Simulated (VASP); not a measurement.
TiSi2, 6 atoms in the cell. It takes space group Cmcm (No. 63, orthorhombic). Conventional cell: a = 3.547 Å, b = 13.562 Å, c = 3.579 Å, α = 90.00°, β = 90.00°, γ = 90.00°. Within 3.4 Å of Ti (site symmetry m2m) lie 10 Si at 2.59 to 2.83 Å and 2 Ti at 3.32 Å. Si (site symmetry m2m) has 6 Si at 2.40 to 3.15 Å and 6 Ti at 2.59 to 2.83 Å within 3.2 Å. Within 3.3 Å of Si (site symmetry m2m) lie 8 Si at 2.52 to 3.15 Å and 4 Ti at 2.67 to 2.68 Å. 

```yaml
Program: VASP 6.6.1
Task: relaxation of cell and atoms
Functional: PBE
Potentials_or_basis: VASP PAW PBE potentials, release 64 (Ti_sv, Si)
Cutoff: 600 eV
k_mesh: 10 × 10 × 10
Occupations: fermi-dirac, width 0.15 eV
Spin: no spin polarisation
Dipole_correction: no
Further_INCAR_settings: ALGO = Normal; EDIFF = 1e-07; IBRION = 2; EDIFFG = -0.001; NSW = 80; ISIF = 3
```

Potentials or basis: VASP PAW PBE potentials, release 64 (Ti_sv, Si).

Run with:

```console
$ cat potpaw_PBE.64/Ti_sv/POTCAR potpaw_PBE.64/Si/POTCAR > POTCAR
$ mpirun -np 1 vasp_std > vasp.out
```

Hardware: 1 thread of Intel Xeon 8259CL (shared host).

Problem. How long does it take, and how much memory?

Solution. Wall time 81 min on 1 thread of Intel Xeon 8259CL (shared host), peak memory 0.61 GiB. Counts: scf iterations 55, k points 186, ion steps 7.
